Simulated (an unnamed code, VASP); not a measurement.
**One calculation of As3P2, two programs**

```
CELL_PARAMETERS angstrom
3.15081 1.81912 5.73494
-3.15081 1.81912 5.73494
0.00000 -3.63824 5.73494
ATOMIC_POSITIONS crystal
P 0.85218 0.85218 0.85218
P 0.64782 0.64782 0.64782
P 0.14782 0.14782 0.14782
P 0.35218 0.35218 0.35218
As 0.05625 0.44375 0.75000
As 0.75000 0.05625 0.44375
As 0.44375 0.75000 0.05625
As 0.94375 0.55625 0.25000
As 0.25000 0.94375 0.55625
As 0.55625 0.25000 0.94375
```

Alike in both runs: task relaxation of cell and atoms; functional PBE; k mesh 3 × 3 × 3; occupations gaussian, width 0.1 eV; no spin polarisation.

|  | VASP | unnamed code |
| --- | --- | --- |
| version | VASP 6.6.1 | unnamed code |
| potentials or method | VASP PAW PBE potentials, release 64 (P, As) | scalar-relativistic, plane waves, PAW |
| plane-wave cutoff (eV) | 600 | 420 |
| valence electrons in the cell | 50 | 110 |

VASP gave:

- gap on the k mesh at the Fermi level, each at its own relaxed structure (eV): none
- relaxed volume (Å³/atom): 20.40
- relaxed length of the cell vector where the two differ most in proportion (Å): 6.825

Question: Which values does the unnamed code return?

Answer: gap on the k mesh at the Fermi level, each at its own relaxed structure (eV): none; relaxed volume (Å³/atom): 20.40; relaxed length of the cell vector where the two differ most in proportion (Å): 6.823.

A gap of «none» marks a metal or a gap that the smearing closes. VASP's potentials hold 50 valence electrons a cell and the unnamed code's 110, so a difference there can come from the potentials and not from the codes.

The k mesh is coarse, so the values compare programs but aren't converged.

Run times:

- unnamed code: 61 s of wall time on 1 thread of an Arm Neoverse N1, started by `dft run input.yaml --threads 1 --pin off --max-ram 2560MiB --backend cpu --events-out ev --progress --plain --runs-dir out`.

Each run was timed once on a host shared with other jobs, which can slow it. The unnamed code's time covers its whole relaxation, of 6 steps. The unnamed code was a development build. These times show the scale of the cost.
